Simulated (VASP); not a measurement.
# HfB in VASP: further runs, part 3 of 3

VASP 6.6.1.

### Step 5. Single point, PBEsol (volume scaled by 0.88)

The input, INCAR:

```
SYSTEM = HfB
PREC     = Accurate       ! precision mode
ENCUT    = 520            ! plane-wave cutoff, eV
EDIFF    = 1E-6           ! SCF threshold, eV
ISMEAR   = 0              ! smearing method
SIGMA    = 0.1            ! smearing width, eV
LREAL    = .FALSE.        ! projectors in reciprocal space
LASPH    = .TRUE.         ! aspherical terms in the spheres
NELM     = 80             ! most SCF steps
ALGO     = Normal         ! electronic algorithm
ISIF     = 2              ! what is computed and relaxed
LWAVE    = .FALSE.        ! write WAVECAR
LCHARG   = .FALSE.        ! write CHGCAR
GGA      = PS             ! functional
NBANDS   = 14             ! bands
```

The input, KPOINTS:

```
regular mesh
0
G
  16 16 16
  0 0 0
```

The input, POSCAR:

```
HfB
1.0
    0.0000000000      2.2940817038      2.2940817038
    2.2940817038      0.0000000000      2.2940817038
    2.2940817038      2.2940817038      0.0000000000
Hf B
1 1
Direct
    0.5000000000      0.5000000000      0.5000000000
    0.0000000000      0.0000000000      0.0000000000
```

Potentials or basis: VASP PAW PBE potentials, release 64 (Hf_pv, B).

Run with:

```sh
$ cat potpaw_PBE.64/Hf_pv/POTCAR potpaw_PBE.64/B/POTCAR > POTCAR
$ mpirun -np 1 vasp_std > vasp.out
```

OUTCAR:

```text
SYSTEM = HfB
   PREC = Accurate
   ENCUT = 520
   EDIFF = 1E-6
   ISMEAR = 0
   LREAL = .FALSE.
   LASPH = .TRUE.
   NELM = 80
   ISIF = 2
   GGA = PS

 ion  position               nearest neighbor table
   1  0.500  0.500  0.500-   2 2.29   2 2.29   2 2.29   2 2.29   2 2.29   2 2.29
   2  0.000  0.000  0.000-   1 2.29   1 2.29   1 2.29   1 2.29   1 2.29   1 2.29

  LATTYP: Found a face centered cubic cell.
 ALAT       =     4.5881634076

  Lattice vectors:

 A1 = (   0.0000000000,   2.2940817038,   2.2940817038)
 A2 = (   2.2940817038,   0.0000000000,   2.2940817038)
 A3 = (   2.2940817038,   2.2940817038,   0.0000000000)

Analysis of symmetry for initial positions (statically):
=====================================================================
 Subroutine PRICEL returns:
 Original cell was already a primitive cell.

 Routine SETGRP: Setting up the symmetry group for a
 face centered cubic supercell.

 Subroutine GETGRP returns: Found 48 space group operations
 (whereof 48 operations were pure point group operations)
 out of a pool of 48 trial point group operations.

The static configuration has the point symmetry O_h .

Analysis of symmetry for dynamics (positions and initial velocities):
=====================================================================
 Subroutine PRICEL returns:
 Original cell was already a primitive cell.

 Routine SETGRP: Setting up the symmetry group for a
 face centered cubic supercell.

 Subroutine GETGRP returns: Found 48 space group operations
 (whereof 48 operations were pure point group operations)
 out of a pool of 48 trial point group operations.

The dynamic configuration has the point symmetry O_h .

 Subroutine INISYM returns: Found 48 space group operations
 (whereof 48 operations are pure point group operations),
 and found     1 'primitive' translations

----------------------------------------------------------------------------------------

                                     Primitive cell

  volume of cell :      24.1466

  direct lattice vectors                    reciprocal lattice vectors
     0.000000000  2.294081704  2.294081704    -0.217952133  0.217952133  0.217952133
     2.294081704  0.000000000  2.294081704     0.217952133 -0.217952133  0.217952133
     2.294081704  2.294081704  0.000000000     0.217952133  0.217952133 -0.217952133

  length of vectors
     3.244321459  3.244321459  3.244321459     0.377504168  0.377504168  0.377504168

  position of ions in fractional coordinates (direct lattice)
     0.500000000  0.500000000  0.500000000
     0.000000000  0.000000000  0.000000000

  ion indices of the primitive-cell ions
   primitive index   ion index
                 1           1
                 2           2

----------------------------------------------------------------------------------------

 KPOINTS: regular mesh

Automatic generation of k-mesh.
 Grid dimensions read from file:
 generate k-points for:   16   16   16

 Generating k-lattice:

  Cartesian coordinates                     Fractional coordinates (reciprocal lattice)
    -0.013622008  0.013622008  0.013622008     0.062500000  0.000000000  0.000000000
     0.013622008 -0.013622008  0.013622008     0.000000000  0.062500000  0.000000000
     0.013622008  0.013622008 -0.013622008     0.000000000  0.000000000  0.062500000

  Length of vectors
     0.023594010  0.023594010  0.023594010

  Shift w.r.t. Gamma in fractional coordinates (k-lattice)
     0.000000000  0.000000000  0.000000000

 Subroutine IBZKPT returns following result:
 ===========================================

 Found    145 irreducible k-points:

 Following reciprocal coordinates:
            Coordinates               Weight
  0.000000  0.000000  0.000000      1.000000
  0.062500  0.000000  0.000000      8.000000
  0.125000  0.000000  0.000000      8.000000
  0.187500  0.000000  0.000000      8.000000
  0.250000  0.000000  0.000000      8.000000
  0.312500  0.000000  0.000000      8.000000
[... 16 lines left out ...]
 -0.125000  0.062500  0.000000     24.000000
 -0.062500  0.062500  0.000000     12.000000
 [... further k-points ...]
   k-points           NKPTS =    145   k-points in BZ     NKDIM =    145   number of bands    NBANDS=     14
   number of dos      NEDOS =    301   number of ions     NIONS =      2
   total plane-waves  NPLWV =  13824
   dimension x,y,z NGX =    24 NGY =   24 NGZ =   24
   dimension x,y,z NGXF=    48 NGYF=   48 NGZF=   48
   ions per type =               1   1
   NGX,Y,Z   is equivalent  to a cutoff of  12.30, 12.30, 12.30 a.u.
   NGXF,Y,Z  is equivalent  to a cutoff of  24.60, 24.60, 24.60 a.u.
 SYSTEM =  HfB
   PREC   = accura    normal or accurate (medium, high low for compatibility)
   ISTART =      0    job   : 0-new  1-cont  2-samecut
   ICHARG =      2    charge: 1-file 2-atom 10-const
   ISPIN  =      1    spin polarized calculation?
   LNONCOLLINEAR =      F non collinear calculations
   LSORBIT =      F    spin-orbit coupling
   LASPH  =      T    aspherical Exc in radial PAW
   ENCUT  =  520.0 eV  38.22 Ry    6.18 a.u.   6.03  6.03  6.03*2*pi/ulx,y,z
   NELM   =     80;   NELMIN=  2; NELMDL= -5     # of ELM steps
   EDIFF  = 0.1E-05   stopping-criterion for ELM
   LREAL  =      F    real-space projection
   EDIFFG = 0.1E-04   stopping-criterion for IOM
   NSW    =      0    number of steps for IOM
   IBRION =     -1    ionic relax: 0-MD 1-quasi-New 2-CG
   NFREE  =      0    steps in history (QN), initial steepest desc. (CG)
   ISIF   =      2    stress and relaxation
   ISYM   =      2    0-nonsym 1-usesym 2-fastsym
   POTIM  = 0.5000    time-step for ionic-motion
   TEBEG  =    0.0;   TEEND  =   0.0 temperature during run
   PSTRESS=    0.0 pullay stress
   NELECT =      13.0000    total number of electrons
   NUPDOWN=      -1.0000    fix difference up-down
   EMIN   =  10.00;   EMAX   =-10.00  energy-range for DOS
   EFERMI =   0.00;   METHOD = LEGACY
   ISMEAR =     0;   SIGMA  =   0.10  broadening in eV -4-tet -1-fermi 0-gaus
   EFERMI_NEDOS =   21; number of points for ismear=-14 and -15
   IALGO  =     38    algorithm
   IMIX   =      4    mixing-type and parameters
     AMIX     =   0.40;   BMIX     =  1.00
     AMIX_MAG =   1.60;   BMIX_MAG =  1.00
  volume/ion in A,a.u.               =      12.07        81.47
  Fermi-wavevector in a.u.,A,eV,Ry     =   1.331794  2.516726 24.132319  1.773675
  Thomas-Fermi vector in A             =   2.460778
   LORBIT       =      0    0 simple, 1 ext, 2 COOP (PROOUT), +10 PAW based schemes
   GGA     = PS    functional components
   LHFCALC =     F    Hartree Fock is set to
   AEXX    =    0.0000 exact exchange contribution
   IVDW    =     0    specifies the selected vdW correction
   LEPSILON=     F    determine dielectric tensor
   LRPA    =     F    only Hartree local field effects (RPA)
 non-spin polarized calculation
 Gauss-broadening in eV      SIGMA  =   0.10
  energy-cutoff  :      520.00
  volume of cell :       24.15
 maximum number of plane-waves:       662
   NGX = 13   NGY = 13   NGZ = 13

 number of electron      13.0000002 magnetization

 Free energy of the ion-electron system (eV)
  ---------------------------------------------------
  ext. energy  EPLUGINS =         0.00000000
  ---------------------------------------------------
  free energy    TOTEN  =       -18.12445231 eV

  energy without entropy =      -18.12016177  energy(sigma->0) =      -18.12230704

 E-fermi :   5.1425     XC(G=0): -12.5022

 val. band max:        5.1117972486   @ k =  -0.4375   0.3125   0.0625
 cond. band min:       5.1461399164   @ k =   0.5000   0.2500   0.0000
 fundamental gap:      0.0343426678
 Fermi energy:         5.1424940243

 k-point     1 :       0.0000    0.0000    0.0000
  band No.  band energies     occupation
      1     -23.0106      2.00000
      2     -23.0106      2.00000
      3     -23.0106      2.00000
      4      -4.4970      2.00000
      5       7.3018      0.00000
      6       7.3018      0.00000
      7       7.3018      0.00000
      8       9.1919      0.00000
      9       9.1919      0.00000
     10       9.1919      0.00000
     11       9.4068      0.00000
     12       9.4068      0.00000
     13      16.8674      0.00000
     14      18.4970      0.00000
[... 375 lines left out ...]
 k-point    24 :      -0.0625    0.0625    0.0000
  band No.  band energies     occupation
      1     -23.0881      2.00000
      2     -23.0326      2.00000
      3     -23.0130      2.00000
      4      -4.1869      2.00000
      5       6.5446      0.00000
      6       6.6661      0.00000
      7       7.1360      0.00000
      8       7.4741      0.00000
      9       8.6769      0.00000
     10       9.7971      0.00000
     11      10.8251      0.00000
     12      11.9435      0.00000
     13      17.6503      0.00000
     14      18.8249      0.00000

 [... further k-points ...]
[... 5 lines left out ...]
  --------------------------------------------------------------------------------------
  -------------------------------------------------------------------------------------
  Total        4.5901818      4.5901818      4.5901818      0.0000000     -0.0000000      0.0000000
  in kB      304.5676912    304.5676912    304.5676912      0.0000000     -0.0000000      0.0000000
  external PRESSURE =     304.5676912 kB  Pullay stress =       0.0000000 kB

 VOLUME and BASIS-vectors are now :
 -----------------------------------------------------------------------------
  energy-cutoff  :      520.00
  volume of cell :       24.15
      direct lattice vectors                 reciprocal lattice vectors
     0.000000000  2.294081704  2.294081704    -0.217952133  0.217952133  0.217952133
     2.294081704  0.000000000  2.294081704     0.217952133 -0.217952133  0.217952133
     2.294081704  2.294081704  0.000000000     0.217952133  0.217952133 -0.217952133

 POSITION                                       TOTAL-FORCE (eV/Angst)
 -----------------------------------------------------------------------------------
      2.29408      2.29408      2.29408         0.000000     -0.000000     -0.000000
      0.00000      0.00000      0.00000        -0.000000      0.000000      0.000000
 -----------------------------------------------------------------------------------
    total drift:                               -0.000000     -0.000000      0.000000

  FREE ENERGIE OF THE ION-ELECTRON SYSTEM (eV)
  ---------------------------------------------------
  free  energy   TOTEN  =       -18.1244523132 eV

  energy  without entropy=      -18.1201617665  energy(sigma->0) =      -18.12230704
```

Wall time 12 s (1 thread of Intel Xeon 6975P-C (Granite Rapids), shared host); peak memory 0.17 GiB.

Results:

```yaml
Free_energy: -18.1245 eV
Pressure: 30.5 GPa
```

Caveat: the PAW data sets were made with another functional, which shifts forces and pressure a little; spin-orbit coupling is left out, which moves the levels of the heavy elements.

### Step 6. Single point, PBEsol (volume scaled by 0.91)

The input, INCAR:

```
SYSTEM = HfB
ALGO = Normal ; EDIFF = 1E-6
ENCUT = 520 ; GGA = PS
ISIF = 2 ; ISMEAR = 0
LASPH = .True. ; LCHARG = .False.
LREAL = .False. ; LWAVE = .False.
NBANDS = 14 ; NELM = 60
PREC = Accurate ; SIGMA = 0.1
```

The input, KPOINTS:

```
k-points
0
Gamma
  16 16 16
  0 0 0
```

The input, POSCAR:

```
HfB
1.0
    0.0000000000      2.3198600604      2.3198600604
    2.3198600604      0.0000000000      2.3198600604
    2.3198600604      2.3198600604      0.0000000000
Hf B
1 1
Direct
    0.5000000000      0.5000000000      0.5000000000
    0.0000000000      0.0000000000      0.0000000000
```

Potentials or basis: VASP PAW PBE potentials, release 64 (Hf_pv, B).

Run with:

```sh
$ cat potpaw_PBE.64/Hf_pv/POTCAR potpaw_PBE.64/B/POTCAR > POTCAR
$ mpirun -np 1 vasp_std > vasp.out
```

Run time: 12 s. Hardware: 1 thread of Intel Xeon 6975P-C (Granite Rapids), shared host; peak memory 0.17 GiB.

Results (log left out):

* Free energy: -18.2568 eV
* Pressure: 21.2 GPa

Levels at points of the mesh, in eV from the Fermi level:
| k point | band 3 | band 4 | band 5 | band 6 | band 7 | band 8 | band 9 | band 10 | band 11 | band 12 |
| --- | --- | --- | --- | --- | --- | --- | --- | --- | --- | --- |
| (0.00, 0.00, 0.00) | -28.32 | -9.53 | 2.13 | 2.13 | 2.13 | 3.95 | 3.95 | 3.95 | 4.14 | 4.14 |
| (0.50, 0.00, 0.00) | -28.40 | -5.01 | -4.05 | -1.36 | -1.36 | 6.41 | 6.41 | 7.45 | 8.38 | 13.85 |
| (0.50, 0.50, 0.00) | -28.58 | -6.67 | -1.12 | -0.94 | 2.35 | 2.35 | 6.14 | 7.76 | 7.76 | 9.18 |

Caveat: the PAW data sets were made with another functional, which shifts forces and pressure a little; spin-orbit coupling is left out, which moves the levels of the heavy elements.

### Step 7. Overview

```csv
task,cell,k mesh,cutoff (eV),gap on the mesh (eV),pressure (GPa)
single point,"a = 3.452 Å, angles 60.0°, 2 atoms",16 × 16 × 16,520,none,-9.3
relaxation of cell and atoms,"relaxed from a = 3.385 Å, angles 60.0°, 2 atoms",16 × 16 × 16,600,none,0.0
single point,"a = 3.386, b = 3.386, c = 4.788 Å, angles 90.0, 89.1, 90.0°, 4 atoms",16 × 16 × 12,520,none,0.3
single point,"a = 3.244 Å, angles 60.0°, 2 atoms",16 × 16 × 16,520,none,30.5
single point,"a = 3.281 Å, angles 60.0°, 2 atoms",16 × 16 × 16,520,none,21.2
```

Alike in all rows: level PBEsol; potentials or basis VASP PAW PBE potentials, release 64 (Hf_pv, B); no spin polarisation; smearing gaussian 0.1 eV.

Caveats: the PAW data sets were made with another functional, which shifts forces and pressure a little; spin-orbit coupling is left out, which moves the levels of the heavy elements.

Absolute energies hang on the potentials; compare differences alone.
